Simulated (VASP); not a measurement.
Set up this calculation in VASP 6.6.1, as the native input.

- Task: single point
- Functional: PBE
- Dispersion: D3(BJ)
- Potentials or basis: VASP PAW PBE potentials, release 64 (P, C, O)
- Cutoff: 520 eV
- k mesh: 6 × 6 × 2
- Occupations: gaussian, width 0.1 eV
- Spin: no spin polarisation
- Dipole correction: no
- Further INCAR settings: ALGO = Normal; EDIFF = 1e-06; NBANDS = 20

The structure of P2C2O lies in POSCAR:

```
P2C2O
1.0
    3.5026774100      0.0000000000      0.0000000000
   -1.7513387100      3.0334076200      0.0000000000
    0.0000000000      0.0000000000      8.1105517000
P C O
2 2 1
Direct
    0.0000000000      0.0000000000      0.7024993200
    0.0000000000      0.0000000000      0.2975006800
    0.0000000000      0.0000000000      0.1342047800
    0.0000000000      0.0000000000      0.8657952200
    0.0000000000      0.0000000000      0.5000000000
```

The cell was generated, and may not be a known phase.

One way to write it, as run:

INCAR

```
PREC = Accurate
ENCUT = 520
EDIFF = 1E-6
ISMEAR = 0
SIGMA = 0.1
LREAL = F
LASPH = T
NELM = 60
ALGO = Normal
ISIF = 2
LWAVE = F
LCHARG = F
GGA = PE
IVDW = 12
NBANDS = 20
```

KPOINTS

```
regular mesh
0
Gamma
  6 6 2
```

Potentials or basis: VASP PAW PBE potentials, release 64 (P, C, O).

Command:

```console
$ cat potpaw_PBE.64/P/POTCAR potpaw_PBE.64/C/POTCAR potpaw_PBE.64/O/POTCAR > POTCAR
$ mpirun -np 1 vasp_std > vasp.out
```

It gave:

```json
{
  "Pressure": "38.2 GPa",
  "Largest force": "26.119 eV/Å",
  "Band gap on the k mesh": "zero (bands 12 and 13 overlap by 0.81 eV)",
  "Dispersion energy per atom": "-0.195 eV"
}
```

Caveat: the k points lie up to 0.39 Å⁻¹ apart, too coarse for converged energies and pressures of a metal; forces of over 1 eV/Å act on the atoms, so gaps and moduli don't describe the material at rest.

Run time: 17 s on 1 thread of AMD EPYC 9R45 96-Core Processor (Zen 5), with other jobs on the host, peak memory 0.18 GiB.
